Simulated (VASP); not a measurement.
# MoWSeS3 (an interface model) in VASP: single point with PBEsol+D3(BJ)

Aim: the single point of MoWSeS3 (an interface model) with PBEsol+D3(BJ).

Everything below comes from runs of VASP 6.6.1. Logs are shortened: lines on timing, memory, paths and dates and some standing lists are left out, and cuts for length are marked.

### 1 The cell of the first run

The cell holds layers of an interface, 6 atoms: a = 3.149 Å, b = 3.149 Å, c = 24.520 Å, α = 90.00°, β = 90.00°, γ = 120.00°.

### 2 Single point, PBEsol+D3(BJ)

INCAR reads:

```
ALGO = Normal ; DIPOL = 0.5 0.5 0.499
EDIFF = 1E-6 ; ENCUT = 400
GGA = PS ; GGA_COMPAT = F
IDIPOL = 3 ; ISIF = 2
ISMEAR = 0 ; IVDW = 12
LASPH = T ; LCHARG = F
LDIPOL = T ; LREAL = F
LWAVE = F ; NBANDS = 35
NELM = 120 ; NELMDL = -8
PREC = Accurate ; SIGMA = 0.04
```

KPOINTS reads:

```
k-points
0
Gamma
  12 12 1
```

POSCAR reads:

```
MoWSeS3
1.0
    3.1489956712      0.0000000000      0.0000000000
   -1.5744978356      2.7271102477      0.0000000000
    0.0000000000      0.0000000000     24.5200000000
S Mo W Se
3 1 1 1
Direct
    0.6666666667      0.3333333333      0.3023186808
    0.6666666667      0.3333333333      0.4288257565
    0.6666666667      0.3333333333      0.5662573455
    0.3333333333      0.6666666667      0.3656317404
    0.3333333333      0.6666666667      0.6294245422
    0.6666666667      0.3333333333      0.6997931581
```

Potentials or basis: VASP PAW PBE potentials, release 64 (S, Mo_sv, W_sv, Se).

Launch:

```console
$ cat potpaw_PBE.64/S/POTCAR potpaw_PBE.64/Mo_sv/POTCAR potpaw_PBE.64/W_sv/POTCAR potpaw_PBE.64/Se/POTCAR > POTCAR
$ mpirun -np 1 vasp_std > vasp.out
```

OUTCAR:

```text
EDIFF = 1E-6
   ENCUT = 400
   GGA = PS
   ISIF = 2
   ISMEAR = 0
   IVDW = 12
   LASPH = T
   LREAL = F
   NELM = 120
   NELMDL = -8
   PREC = Accurate
 IVDW          = 12

 ion  position               nearest neighbor table
   1  0.667  0.333  0.302-   4 2.39   4 2.39   4 2.39
   2  0.667  0.333  0.429-   4 2.39   4 2.39   4 2.39
   3  0.667  0.333  0.566-   5 2.39   5 2.39   5 2.39
   4  0.333  0.667  0.366-   2 2.39   2 2.39   2 2.39   1 2.39   1 2.39   1 2.39
   5  0.333  0.667  0.629-   3 2.39   3 2.39   3 2.39   6 2.51   6 2.51   6 2.51
   6  0.667  0.333  0.700-   5 2.51   5 2.51   5 2.51

  LATTYP: Found a hexagonal cell.
 ALAT       =     3.1489956712
 C/A-ratio  =     7.7866096242

  Lattice vectors:

 A1 = (   3.1489956712,   0.0000000000,   0.0000000000)
 A2 = (  -1.5744978356,   2.7271102477,   0.0000000000)
 A3 = (   0.0000000000,   0.0000000000,  24.5200000000)

Analysis of symmetry for initial positions (statically):
=====================================================================
 Subroutine PRICEL returns:
 Original cell was already a primitive cell.

 Routine SETGRP: Setting up the symmetry group for a
 hexagonal supercell.

 Subroutine GETGRP returns: Found  6 space group operations
 (whereof  6 operations were pure point group operations)
 out of a pool of 24 trial point group operations.

The static configuration has the point symmetry C_3v.

Analysis of symmetry for dynamics (positions and initial velocities):
=====================================================================
 Subroutine PRICEL returns:
 Original cell was already a primitive cell.

 Routine SETGRP: Setting up the symmetry group for a
 hexagonal supercell.

 Subroutine GETGRP returns: Found  6 space group operations
 (whereof  6 operations were pure point group operations)
 out of a pool of 24 trial point group operations.

The dynamic configuration has the point symmetry C_3v.

 Subroutine INISYM returns: Found  6 space group operations
 (whereof  6 operations are pure point group operations),
 and found     1 'primitive' translations

----------------------------------------------------------------------------------------

                                     Primitive cell

  volume of cell :     210.5694

  direct lattice vectors                    reciprocal lattice vectors
     3.148995671  0.000000000  0.000000000     0.317561567  0.183344256  0.000000000
    -1.574497836  2.727110248  0.000000000     0.000000000  0.366688512  0.000000000
     0.000000000  0.000000000 24.520000000     0.000000000  0.000000000  0.040783034

  length of vectors
     3.148995671  3.148995671 24.520000000     0.366688512  0.366688512  0.040783034

  position of ions in fractional coordinates (direct lattice)
     0.666666667  0.333333333  0.302318681
     0.666666667  0.333333333  0.428825756
     0.666666667  0.333333333  0.566257345
     0.333333333  0.666666667  0.365631740
     0.333333333  0.666666667  0.629424542
     0.666666667  0.333333333  0.699793158

  ion indices of the primitive-cell ions
   primitive index   ion index
                 1           1
                 2           2
                 3           3
                 4           4
                 5           5
                 6           6

----------------------------------------------------------------------------------------

 KPOINTS: k-points

Automatic generation of k-mesh.
 Grid dimensions read from file:
 generate k-points for:   12   12    1

 Generating k-lattice:

  Cartesian coordinates                     Fractional coordinates (reciprocal lattice)
     0.026463464  0.015278688  0.000000000     0.083333333  0.000000000  0.000000000
     0.000000000  0.030557376  0.000000000     0.000000000  0.083333333  0.000000000
     0.000000000  0.000000000  0.040783034     0.000000000  0.000000000  1.000000000

  Length of vectors
     0.030557376  0.030557376  0.040783034

  Shift w.r.t. Gamma in fractional coordinates (k-lattice)
     0.000000000  0.000000000  0.000000000

 Subroutine IBZKPT returns following result:
 ===========================================

 Found     19 irreducible k-points:

 Following reciprocal coordinates:
            Coordinates               Weight
  0.000000  0.000000  0.000000      1.000000
  0.083333 -0.000000  0.000000      6.000000
  0.166667  0.000000  0.000000      6.000000
  0.250000  0.000000  0.000000      6.000000
  0.333333  0.000000  0.000000      6.000000
  0.416667  0.000000  0.000000      6.000000
[... 11 lines left out ...]
  0.333333  0.250000  0.000000     12.000000
  0.333333  0.333333  0.000000      2.000000
   k-points           NKPTS =     19   k-points in BZ     NKDIM =     19   number of bands    NBANDS=     35
   number of dos      NEDOS =    301   number of ions     NIONS =      6
   total plane-waves  NPLWV =  92160
   dimension x,y,z NGX =    24 NGY =   24 NGZ =  160
   dimension x,y,z NGXF=    48 NGYF=   48 NGZF=  320
   ions per type =               3   1   1   1
   NGX,Y,Z   is equivalent  to a cutoff of  12.67, 12.67, 10.85 a.u.
   NGXF,Y,Z  is equivalent  to a cutoff of  25.34, 25.34, 21.70 a.u.
 SYSTEM =  unknown system
   PREC   = accura    normal or accurate (medium, high low for compatibility)
   ISTART =      0    job   : 0-new  1-cont  2-samecut
   ICHARG =      2    charge: 1-file 2-atom 10-const
   ISPIN  =      1    spin polarized calculation?
   LNONCOLLINEAR =      F non collinear calculations
   LSORBIT =      F    spin-orbit coupling
   LASPH  =      T    aspherical Exc in radial PAW
   ENCUT  =  400.0 eV  29.40 Ry    5.42 a.u.   5.14  5.14 39.99*2*pi/ulx,y,z
   NELM   =    120;   NELMIN=  2; NELMDL= -8     # of ELM steps
   EDIFF  = 0.1E-05   stopping-criterion for ELM
   LREAL  =      F    real-space projection
   EDIFFG = 0.1E-04   stopping-criterion for IOM
   NSW    =      0    number of steps for IOM
   IBRION =     -1    ionic relax: 0-MD 1-quasi-New 2-CG
   NFREE  =      0    steps in history (QN), initial steepest desc. (CG)
   ISIF   =      2    stress and relaxation
   ISYM   =      2    0-nonsym 1-usesym 2-fastsym
   POTIM  = 0.5000    time-step for ionic-motion
   TEBEG  =    0.0;   TEEND  =   0.0 temperature during run
   PSTRESS=    0.0 pullay stress
   NELECT =      52.0000    total number of electrons
   NUPDOWN=      -1.0000    fix difference up-down
   EMIN   =  10.00;   EMAX   =-10.00  energy-range for DOS
   EFERMI =   0.00;   METHOD = LEGACY
   ISMEAR =     0;   SIGMA  =   0.04  broadening in eV -4-tet -1-fermi 0-gaus
   EFERMI_NEDOS =   21; number of points for ismear=-14 and -15
   IALGO  =     38    algorithm
   IMIX   =      4    mixing-type and parameters
     AMIX     =   0.40;   BMIX     =  1.00
     AMIX_MAG =   1.60;   BMIX_MAG =  1.00
  volume/ion in A,a.u.               =      35.09       236.83
  Fermi-wavevector in a.u.,A,eV,Ry     =   1.027096  1.940929 14.353131  1.054925
  Thomas-Fermi vector in A             =   2.161023
   LORBIT       =      0    0 simple, 1 ext, 2 COOP (PROOUT), +10 PAW based schemes
   GGA     = PS    functional components
   LHFCALC =     F    Hartree Fock is set to
   AEXX    =    0.0000 exact exchange contribution
   IVDW    =    12    specifies the selected vdW correction
   LEPSILON=     F    determine dielectric tensor
   LRPA    =     F    only Hartree local field effects (RPA)
 non-spin polarized calculation
 Gauss-broadening in eV      SIGMA  =   0.04
  energy-cutoff  :      400.00
  volume of cell :      210.57
 maximum number of plane-waves:      3854
 NGX is ok and might be reduce to    24
   NGX = 11   NGY = 11   NGZ = 79

 dipolmoment           0.000000      0.000000      0.000033 electrons x Angstroem

 number of electron      51.9999997 magnetization

 dipolmoment           0.000000      0.000000     -0.033369 electrons x Angstroem

 Free energy of the ion-electron system (eV)
  ---------------------------------------------------
  ext. energy  EPLUGINS =         0.00000000
  ---------------------------------------------------
  free energy    TOTEN  =       -47.56428825 eV

  energy without entropy =      -47.56428825  energy(sigma->0) =      -47.56428825

 E-fermi :   1.3738     XC(G=0):  -6.1142

 val. band max:        1.0767212091   @ k =   0.0000   0.0000   0.0000
 cond. band min:       2.4352708125   @ k =   0.3333   0.3333   0.0000
 fundamental gap:      1.3585496034
 Fermi energy:         1.3737656465

 k-point     1 :       0.0000    0.0000    0.0000
  band No.  band energies     occupation
      1     -72.9297      2.00000
      2     -60.0228      2.00000
      3     -37.2546      2.00000
      4     -37.0082      2.00000
      5     -37.0082      2.00000
      6     -34.2358      2.00000
[... 27 lines left out ...]
     34       4.3625      0.00000
     35       5.4558      0.00000

 k-point     2 :       0.0833   -0.0000    0.0000
  band No.  band energies     occupation
      1     -72.9283      2.00000
      2     -60.0198      2.00000
      3     -37.2498      2.00000
      4     -37.0339      2.00000
      5     -37.0141      2.00000
      6     -34.2301      2.00000
[... 27 lines left out ...]
     34       4.3863      0.00000
     35       5.6715      0.00000

 k-point     3 :       0.1667    0.0000    0.0000
  band No.  band energies     occupation
      1     -72.9247      2.00000
      2     -60.0118      2.00000
      3     -37.2367      2.00000
      4     -37.1037      2.00000
      5     -37.0303      2.00000
      6     -34.2143      2.00000
[... 27 lines left out ...]
     34       4.8040      0.00000
     35       6.1156      0.00000
[... 533 lines left out ...]
 k-point    18 :       0.3333    0.2500    0.0000
  band No.  band energies     occupation
      1     -72.9081      2.00000
      2     -59.9746      2.00000
      3     -37.3169      2.00000
      4     -37.2052      2.00000
      5     -37.1761      2.00000
      6     -34.3317      2.00000
[... 27 lines left out ...]
     34       6.3177      0.00000
     35       6.7880      0.00000

 k-point    19 :       0.3333    0.3333    0.0000
  band No.  band energies     occupation
      1     -72.9074      2.00000
      2     -59.9731      2.00000
      3     -37.2866      2.00000
      4     -37.2512      2.00000
      5     -37.1737      2.00000
      6     -34.3003      2.00000
[... 27 lines left out ...]
     34       6.6812      0.00000
     35       6.8791      0.00000

------------------------ aborting loop because EDIFF is reached ----------------------------------------

 vacuum level on the upper side and lower side of the slab       (xc-potential included)        -0.492         0.171

 Edisp (eV)   -1.90032

 E8    (eV) :    -1.2482

  FORCE on cell =-STRESS in cart. coord.  units (eV):
  Direction    XX          YY          ZZ          XY          YZ          ZX
  --------------------------------------------------------------------------------------
  -------------------------------------------------------------------------------------
  Total      -0.14384    -0.14384     0.01693     0.00000    -0.00000     0.00000
  in kB      -1.09443    -1.09443     0.12879     0.00000    -0.00000     0.00000
  external pressure =       -0.69 kB  Pullay stress =        0.00 kB

 VOLUME and BASIS-vectors are now :
 -----------------------------------------------------------------------------
  energy-cutoff  :      400.00
  volume of cell :      210.57
      direct lattice vectors                 reciprocal lattice vectors
     3.148995671  0.000000000  0.000000000     0.317561567  0.183344256  0.000000000
    -1.574497836  2.727110248  0.000000000     0.000000000  0.366688512  0.000000000
     0.000000000  0.000000000 24.520000000     0.000000000  0.000000000  0.040783034

 POSITION                                       TOTAL-FORCE (eV/Angst)
 -----------------------------------------------------------------------------------
      1.57450      0.90904      7.41285        -0.000000      0.000000     -0.005668
      1.57450      0.90904     10.51481         0.000000     -0.000000      0.004837
      1.57450      0.90904     13.88463         0.000000     -0.000000     -0.028794
     -0.00000      1.81807      8.96529        -0.000000      0.000000     -0.000115
     -0.00000      1.81807     15.43349         0.000000     -0.000000     -0.035494
      1.57450      0.90904     17.15893        -0.000000     -0.000000      0.065233
 -----------------------------------------------------------------------------------
    total drift:                                0.000000      0.000000     -0.000223

  FREE ENERGIE OF THE ION-ELECTRON SYSTEM (eV)
  ---------------------------------------------------
  free  energy   TOTEN  =       -49.4646096358 eV

  energy  without entropy=      -49.4646096358  energy(sigma->0) =      -49.46460964

 vacuum level on the upper side and lower side of the slab         5.870         6.546
```

Wall time 2.7 min (1 thread of Intel Xeon 8481C, shared host); peak memory 0.36 GiB.

Results:

- Free energy: -49.4646 eV
- Largest force: 0.065 eV/Å
- Band gap on the k mesh: 1.36 eV (least direct gap 1.55 eV)
- Dispersion energy per atom: -0.317 eV

Forces on the atoms (eV/Å):
```
S    0.000  0.000 -0.006
S    0.000  0.000  0.005
S    0.000  0.000 -0.029
Mo   0.000  0.000  0.000
W    0.000  0.000 -0.035
Se   0.000  0.000  0.065
```

Caveat: the PAW data sets were made with another functional, which shifts forces and pressure a little; spin-orbit coupling is left out, which moves the levels of the heavy elements.
